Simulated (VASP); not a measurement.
# CrCuO2 (R-3m) in VASP: notebook

CrCuO2 is run at these levels: PBE; tasks: single point.

Program: VASP 6.6.1. These are calculated values, not measurements. Logs are shortened: lines on timing, memory, paths and dates and some standing lists are left out, and cuts for length are marked.

## Step 1: The cell of the first run

Symmetry: R-3m, No. 166, trigonal system. Conventional cell: a = 2.993 Å, b = 2.993 Å, c = 17.213 Å, α = 90.00°, β = 90.00°, γ = 120.00°. Within 2.5 Å of Cu (site symmetry -3m) lie 2 O at 1.86 Å. Within 2.7 Å of Cr (site symmetry -3m) lie 6 O at 2.00 Å. Within 2.5 Å of O (site symmetry 3m) lie 1 Cu at 1.86 Å and 3 Cr at 2.00 Å.

## Step 2: Single point, PBE, collinear spin, ferromagnetic start (11.13 Å³/atom)

INCAR

```
PREC = Accurate
ENCUT = 600
EDIFF = 1E-6
ISMEAR = -1
SIGMA = 0.05
LREAL = False
LASPH = True
NELM = 200
ALGO = Normal
ISIF = 2
LWAVE = False
LCHARG = False
ISPIN = 2
MAGMOM = 0.6 3 0 0
LORBIT = 11
LMAXMIX = 4
GGA = PE
NBANDS = 30
GGA_COMPAT = False
```

KPOINTS

```
Automatic mesh
0
Gamma
  10 10 10
```

POSCAR

```
CrCuO2
1.0
    1.4965459823      0.8640312257      5.7377494445
   -1.4965459823      0.8640312257      5.7377494445
    0.0000000000     -1.7280624515      5.7377494445
Cu Cr O
1 1 2
Direct
    0.0000000000      0.0000000000      0.0000000000
    0.5000000000      0.5000000000      0.5000000000
    0.8920800000      0.8920800000      0.8920800000
    0.1079200000      0.1079200000      0.1079200000
```

Potentials or basis: VASP PAW PBE potentials, release 64 (Cu, Cr_pv, O).

Started as:

```sh
$ cat potpaw_PBE.64/Cu/POTCAR potpaw_PBE.64/Cr_pv/POTCAR potpaw_PBE.64/O/POTCAR > POTCAR
$ mpirun -np 1 vasp_std > vasp.out
```

OUTCAR:

```text
PREC = Accurate
   ENCUT = 600
   EDIFF = 1E-6
   ISMEAR = -1
   LREAL = False
   LASPH = True
   NELM = 200
   ISIF = 2
   ISPIN = 2
   LORBIT = 11
   GGA = PE

 ion  position               nearest neighbor table
   1  0.000  0.000  0.000-   3 1.86   4 1.86
   2  0.500  0.500  0.500-   4 2.00   3 2.00   4 2.00   4 2.00   3 2.00   3 2.00
   3  0.892  0.892  0.892-   1 1.86   2 2.00   2 2.00   2 2.00
   4  0.108  0.108  0.108-   1 1.86   2 2.00   2 2.00   2 2.00

  LATTYP: Found a trigonal (rhomboedric) cell.
 ALAT       =     5.9923258026
 COS(alpha) =     0.8752561078

  Lattice vectors:

 A1 = (   1.4965459823,   0.8640312257,   5.7377494445)
 A2 = (  -1.4965459823,   0.8640312257,   5.7377494445)
 A3 = (   0.0000000000,  -1.7280624515,   5.7377494445)

Analysis of symmetry for initial positions (statically):
=====================================================================
 Subroutine PRICEL returns:
 Original cell was already a primitive cell.

 Routine SETGRP: Setting up the symmetry group for a
 trigonal (rhombohedral) supercell.

 Subroutine GETGRP returns: Found 12 space group operations
 (whereof 12 operations were pure point group operations)
 out of a pool of 12 trial point group operations.

The static configuration has the point symmetry D_3d.

Analysis of symmetry for dynamics (positions and initial velocities):
=====================================================================
 Subroutine PRICEL returns:
 Original cell was already a primitive cell.

 Routine SETGRP: Setting up the symmetry group for a
 trigonal (rhombohedral) supercell.

 Subroutine GETGRP returns: Found 12 space group operations
 (whereof 12 operations were pure point group operations)
 out of a pool of 12 trial point group operations.

The dynamic configuration has the point symmetry D_3d.

Analysis of structural, dynamic, and magnetic symmetry:
=====================================================================
 Subroutine PRICEL returns:
 Original cell was already a primitive cell.

 Routine SETGRP: Setting up the symmetry group for a
 trigonal (rhombohedral) supercell.

 Subroutine GETGRP returns: Found 12 space group operations
 (whereof 12 operations were pure point group operations)
 out of a pool of 12 trial point group operations.

The overall configuration has the point symmetry D_3d.

 Subroutine INISYM returns: Found 12 space group operations
[... 126 lines left out ...]
   GGA     = PE    functional components
   LHFCALC =     F    Hartree Fock is set to
   AEXX    =    0.0000 exact exchange contribution
   IVDW    =     0    specifies the selected vdW correction
   LEPSILON=     F    determine dielectric tensor
   LRPA    =     F    only Hartree local field effects (RPA)
 spin polarized calculation
  energy-cutoff  :      600.00
  volume of cell :       44.52
 maximum number of plane-waves:      1508
   NGX = 23   NGY = 23   NGZ = 23

 number of electron      34.9999993 magnetization       3.0000193

 Free energy of the ion-electron system (eV)
  ---------------------------------------------------
  ext. energy  EPLUGINS =         0.00000000
  ---------------------------------------------------
  free energy    TOTEN  =       -28.90496979 eV

  energy without entropy =      -28.90496911  energy(sigma->0) =      -28.90496945

 E-fermi :   6.3809     XC(G=0): -11.4870

 val. band max:        5.8026427069   @ k =  -0.2000   0.5000   0.2000
 cond. band min:       6.8804505340   @ k =   0.4000   0.4000   0.1000
 fundamental gap:      1.0778078271
 Fermi energy:         6.3808652752

 spin component 1

 k-point     1 :       0.0000    0.0000    0.0000
  band No.  band energies     occupation
      1     -38.5393      1.00000
      2     -38.4810      1.00000
      3     -38.4810      1.00000
      4     -14.3219      1.00000
      5     -12.8682      1.00000
      6      -2.2863      1.00000
[... 757 lines left out ...]
     28      18.3583      0.00000
     29      20.2879      0.00000

 [... further k-points ...]

 spin component 2

 k-point     1 :       0.0000    0.0000    0.0000
  band No.  band energies     occupation
      1     -35.5804      1.00000
      2     -35.5804      1.00000
      3     -35.5706      1.00000
      4     -14.2383      1.00000
      5     -12.8304      1.00000
      6      -1.9426      1.00000
[... 757 lines left out ...]
     28      19.1710      0.00000
     29      21.0383      0.00000

 [... further k-points ...]

 [bands above 29 left out]

------------------------ aborting loop because EDIFF is reached ----------------------------------------

  FORCE on cell =-STRESS in cart. coord.  units (eV):
  Direction    XX          YY          ZZ          XY          YZ          ZX
  --------------------------------------------------------------------------------------
  -------------------------------------------------------------------------------------
  Total        0.3997603      0.3997603      0.0758100      0.0000000     -0.0000000     -0.0000000
  in kB       14.3879168     14.3879168      2.7285052      0.0000000     -0.0000000     -0.0000000
  external PRESSURE =      10.5014463 kB  Pullay stress =       0.0000000 kB

 VOLUME and BASIS-vectors are now :
 -----------------------------------------------------------------------------
  energy-cutoff  :      600.00
  volume of cell :       44.52
      direct lattice vectors                 reciprocal lattice vectors
     1.496545982  0.864031226  5.737749445     0.334102664  0.192894263  0.058094787
    -1.496545982  0.864031226  5.737749445    -0.334102664  0.192894263  0.058094787
     0.000000000 -1.728062452  5.737749445     0.000000000 -0.385788526  0.058094787

 POSITION                                       TOTAL-FORCE (eV/Angst)
 -----------------------------------------------------------------------------------
      0.00000      0.00000      0.00000         0.000000     -0.000000      0.000000
      0.00000     -0.00000      8.60662        -0.000000     -0.000000     -0.000000
      0.00000     -0.00000     15.35559         0.000000      0.000000     -0.103231
      0.00000     -0.00000      1.85765         0.000000     -0.000000      0.103231
 -----------------------------------------------------------------------------------
    total drift:                                0.000000      0.000000     -0.000000

  FREE ENERGIE OF THE ION-ELECTRON SYSTEM (eV)
  ---------------------------------------------------
  free  energy   TOTEN  =       -28.9049697943 eV

  energy  without entropy=      -28.9049691062  energy(sigma->0) =      -28.90496945

 total charge

# of ion       s       p       d       tot
------------------------------------------
    1        0.422   0.305   9.216   9.943
    2        0.289   6.333   4.079  10.701
    3        1.550   3.493   0.000   5.042
    4        1.550   3.493   0.000   5.042
--------------------------------------------------
tot          3.811  13.623  13.295  30.729

 magnetization (x)

# of ion       s       p       d       tot
------------------------------------------
    1        0.019   0.009   0.002   0.029
    2        0.030   0.026   2.781   2.837
    3       -0.001  -0.004   0.000  -0.005
    4       -0.001  -0.004   0.000  -0.005
--------------------------------------------------
tot          0.046   0.027   2.783   2.856
```

OSZICAR:

```text
N       E                     dE             d eps       ncg     rms          rms(c)
DAV:   1     0.374680791077E+03    0.37468E+03   -0.19642E+04 14998   0.174E+03
DAV:   2     0.210202420762E+01   -0.37258E+03   -0.34199E+03 14332   0.418E+02
DAV:   3    -0.336898860001E+02   -0.35792E+02   -0.34265E+02 16524   0.134E+02
DAV:   4    -0.346512371450E+02   -0.96135E+00   -0.95078E+00 16524   0.228E+01
DAV:   5    -0.346764927123E+02   -0.25256E-01   -0.25225E-01 15164   0.400E+00    0.238E+01
DAV:   6    -0.306035489006E+02    0.40729E+01   -0.25864E+01 19268   0.870E+01    0.149E+01
DAV:   7    -0.288888426478E+02    0.17147E+01   -0.70613E+00 18192   0.773E+01    0.844E+00
DAV:   8    -0.289326432195E+02   -0.43801E-01   -0.85598E-01 15916   0.562E+00    0.483E+00
DAV:   9    -0.289057448902E+02    0.26898E-01   -0.81200E-02 19932   0.851E+00    0.723E-01
DAV:  10    -0.289048715421E+02    0.87335E-03   -0.27343E-02 19068   0.362E+00    0.281E-01
DAV:  11    -0.289049957689E+02   -0.12423E-03   -0.34917E-03 19846   0.939E-01    0.182E-01
DAV:  12    -0.289049535238E+02    0.42245E-04   -0.47015E-04 19656   0.461E-01    0.558E-02
DAV:  13    -0.289049659244E+02   -0.12401E-04   -0.15167E-04 17152   0.922E-02    0.306E-02
DAV:  14    -0.289049689905E+02   -0.30661E-05   -0.11692E-05 18288   0.438E-02    0.144E-02
DAV:  15    -0.289049697943E+02   -0.80376E-06   -0.27348E-06 15990   0.186E-02
   1 F= -.28904970E+02 E0= -.28904969E+02  d E =-.688065E-06  mag=     3.0000
```

Run time: 31 min. Hardware: 1 thread of Intel Xeon Platinum 8259CL at 2.50GHz (Skylake/Cascade Lake), shared host; peak memory 0.6 GiB.

What came out:

```yaml
Free_energy: -28.9050 eV
Pressure: 1.1 GPa
Largest_force: 0.103 eV/Å
Band_gap_on_the_k_mesh: 1.08 eV (least direct gap 1.25 eV)
Net_moment: 3.00 μB per cell
Site_moments: Cu +0.03; Cr +2.84; O -0.01 μB
Valence_electrons_inside_the_program's_atomic_spheres: Cu 9.94; Cr 10.70; O 5.04
```

Forces in eV/Å, atoms in the order of the input:
```
Cu   0.000  0.000  0.000
Cr   0.000  0.000  0.000
O    0.000  0.000 -0.103
O    0.000  0.000  0.103
```

A k mesh can miss the band edges.

## Step 3: Single point, PBE, collinear spin, ferromagnetic start (11.57 Å³/atom)

This run uses another cell than the first one, of 11.57 Å³/atom.

INCAR

```
SYSTEM = CrCuO2
PREC     = Accurate       ! precision mode
ENCUT    = 600            ! plane-wave cutoff, eV
EDIFF    = 1E-6           ! SCF threshold, eV
ISMEAR   = -1             ! smearing method
SIGMA    = 0.05           ! smearing width, eV
LREAL    = .FALSE.        ! projectors in reciprocal space
LASPH    = .TRUE.         ! aspherical terms in the spheres
NELM     = 200            ! most SCF steps
ALGO     = Normal         ! electronic algorithm
ISIF     = 2              ! what is computed and relaxed
LWAVE    = .FALSE.        ! write WAVECAR
LCHARG   = .FALSE.        ! write CHGCAR
ISPIN    = 2              ! spin polarisation
MAGMOM   = 0.6 3 0 0      ! initial moments
LORBIT   = 11             ! projections on sites
LMAXMIX  = 4              ! l up to which the mixer works
GGA      = PE             ! functional
NBANDS   = 30             ! bands
GGA_COMPAT= .FALSE.
```

KPOINTS

```
Automatic mesh
0
G
  10 10 10
  0 0 0
```

POSCAR

```
CrCuO2
1.0
    1.5158583831      0.8751812455      5.8117930878
   -1.5158583831      0.8751812455      5.8117930878
    0.0000000000     -1.7503624911      5.8117930878
Cu Cr O
1 1 2
Direct
    0.0000000000      0.0000000000      0.0000000000
    0.5000000000      0.5000000000      0.5000000000
    0.8920800000      0.8920800000      0.8920800000
    0.1079200000      0.1079200000      0.1079200000
```

Potentials or basis: VASP PAW PBE potentials, release 64 (Cu, Cr_pv, O).

Started as:

```sh
$ cat potpaw_PBE.64/Cu/POTCAR potpaw_PBE.64/Cr_pv/POTCAR potpaw_PBE.64/O/POTCAR > POTCAR
$ mpirun -np 1 vasp_std > vasp.out
```

Wall time 14 min (1 thread of Intel Xeon Platinum 8259CL at 2.50GHz (Skylake/Cascade Lake), shared host); peak memory 0.62 GiB.

Results (log left out):

* Free energy: -28.8843 eV
* Pressure: -5.2 GPa
* Largest force: 0.205 eV/Å
* Band gap on the k mesh: 1.03 eV (least direct gap 1.21 eV)
* Net moment: 3.00 μB per cell
* Site moments: Cu +0.02; Cr +2.86; O -0.01 μB
* Valence electrons inside the program's atomic spheres: Cu 9.90; Cr 10.62; O 5.02

Forces on the atoms (eV/Å):
```
Cu   0.000  0.000  0.000
Cr   0.000  0.000  0.000
O    0.000  0.000 -0.205
O    0.000  0.000  0.205
```

Stress tensor (GPa, compression positive):
```
-3.98  0.00  0.00
 0.00 -3.98  0.00
 0.00  0.00 -7.64
```

Levels at points of the mesh, in eV from the valence-band top:
Spin up:
| k point | band 17 | band 18 | band 19 | band 20 | band 21 | band 22 |
| --- | --- | --- | --- | --- | --- | --- |
| (0.00, 0.00, 0.00) | -1.09 | -1.09 | -0.77 | 1.97 | 2.74 | 2.74 |
| (0.50, 0.00, 0.00) | -0.55 | -0.52 | -0.37 | 2.11 | 2.50 | 2.94 |
| (0.50, 0.50, 0.00) | -0.55 | -0.51 | -0.15 | 2.00 | 2.70 | 2.87 |
| (0.50, 0.50, 0.50) | -0.99 | -0.99 | -0.26 | 2.56 | 2.56 | 3.06 |
Spin down:
| k point | band 12 | band 13 | band 14 | band 15 | band 16 | band 17 | band 18 | band 19 | band 20 | band 21 |
| --- | --- | --- | --- | --- | --- | --- | --- | --- | --- | --- |
| (0.00, 0.00, 0.00) | -2.59 | -1.93 | -1.93 | -1.56 | -1.56 | 1.38 | 1.97 | 1.97 | 3.08 | 4.05 |
| (0.50, 0.00, 0.00) | -2.53 | -1.48 | -1.37 | -1.29 | -0.50 | 1.31 | 2.75 | 2.82 | 3.35 | 3.72 |
| (0.50, 0.50, 0.00) | -2.56 | -1.78 | -1.51 | -1.37 | -0.68 | 1.80 | 2.82 | 2.83 | 2.93 | 3.45 |
| (0.50, 0.50, 0.50) | -3.18 | -1.93 | -1.93 | -1.00 | -1.00 | 1.96 | 1.96 | 2.69 | 3.11 | 3.90 |

Caveat: the cell stands under tension.
